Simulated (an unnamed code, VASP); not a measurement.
**One calculation of SiO2, two programs**

The input INCAR:

```
SYSTEM = SiO2
PREC = Accurate
ENCUT = 520
EDIFF = 1E-6
ISMEAR = 0
SIGMA = 0.02
LREAL = .False.
LASPH = .True.
NELM = 60
ALGO = Normal
ISIF = 2
LWAVE = .False.
LCHARG = .True.
GGA = PE
LELF = .True.
LVHAR = .True.
NBANDS = 34
```

KPOINTS

```
regular mesh
0
Gamma
  6 4 4
  0 0 0
```

Contents of POSCAR:

```
SiO2
1.0
    4.9414362900      0.0017556296      0.0217624014
   -2.4691977252      4.3969673079     -0.0430083332
    0.0238301798     -0.0406220501      5.6226545931
Si O
3 6
Direct
    0.0157190752      0.4910415530      0.3370872053
    0.5306081036      0.5017423402      0.6810252178
    0.5109991829     -0.0141368192     -0.0003955015
    0.6035022957      0.7895071525      0.8279628815
    0.8008572412      0.5668759062      0.5059419357
    0.7834335528      0.2076855126      0.1690302533
    0.3938299317      0.1880652067      0.8367418213
    0.2088984672      0.4324096912      0.4846871167
    0.2211813280      0.8080763914      0.1666308723
```

Input for the unnamed code:

```yaml
crystal:
  lattice:
    - [4.94143629, 0.0017556296, 0.0217624014]
    - [-2.4691977252, 4.3969673079, -0.0430083332]
    - [0.0238301798, -0.0406220501, 5.6226545931]
  atoms:
    - { symbol: Si, position: [0.0157190752, 0.491041553, 0.3370872053] }
    - { symbol: Si, position: [0.5306081036, 0.5017423402, 0.6810252178] }
    - { symbol: Si, position: [0.5109991829, -0.0141368192, -0.0003955015] }
    - { symbol: O, position: [0.6035022957, 0.7895071525, 0.8279628815] }
    - { symbol: O, position: [0.8008572412, 0.5668759062, 0.5059419357] }
    - { symbol: O, position: [0.7834335528, 0.2076855126, 0.1690302533] }
    - { symbol: O, position: [0.3938299317, 0.1880652067, 0.8367418213] }
    - { symbol: O, position: [0.2088984672, 0.4324096912, 0.4846871167] }
    - { symbol: O, position: [0.221181328, 0.8080763914, 0.1666308723] }
basis:
  ecutwfc: 420
kpoints:
  mp_grid: { grid: [6, 4, 4] }
hamiltonian:
  xc: pbe
scf:
  occupations: { method: gaussian, width: 0.02 }
output:
  forces: true
  stress: true
  eigenvalues: true
```

Change from the starting cell: kmesh displaced: [6, 4, 4] Gamma-centred.

Alike in both runs: task single point; functional PBE; k mesh 6 × 4 × 4; occupations gaussian, width 0.02 eV; no spin polarisation.

```csv
,VASP,unnamed code
version,VASP 6.6.1,unnamed code
potentials or method,"VASP PAW PBE potentials, release 64 (Si, O), cutoff 520 eV","scalar-relativistic, plane waves, PAW"
valence electrons in the cell,48,48
```

The unnamed code gave:

- gap on the k mesh at the Fermi level (eV): 5.33
- least direct gap on the mesh (eV): 5.49
- pressure (GPa): 11.2
- traceless stress, the component that is largest in VASP (GPa): 7.76
- rms of the force components (eV/Å): 3.768

**Question.** Estimate VASP's values.

**Answer.** gap on the k mesh at the Fermi level (eV): 5.33; least direct gap on the mesh (eV): 5.49; pressure (GPa): 11.2; traceless stress, the component that is largest in VASP (GPa): 7.64; rms of the force components (eV/Å): 3.744.

Atom by atom the forces differ by 0.044 eV/Å (rms over components).

How long it took:

- unnamed code: 8.8 s of wall time on 2 threads of an Intel Xeon Platinum 8259CL (Skylake/Cascade Lake), started by `dft run input.yaml --threads 2 --pin off --max-ram 5120MiB --backend cpu --events-out ev --progress --plain --runs-dir out`.

Each time is that of a single run on a host shared with other jobs, which can slow it. A run may also have computed things that aren't shown. The unnamed code was a development build.
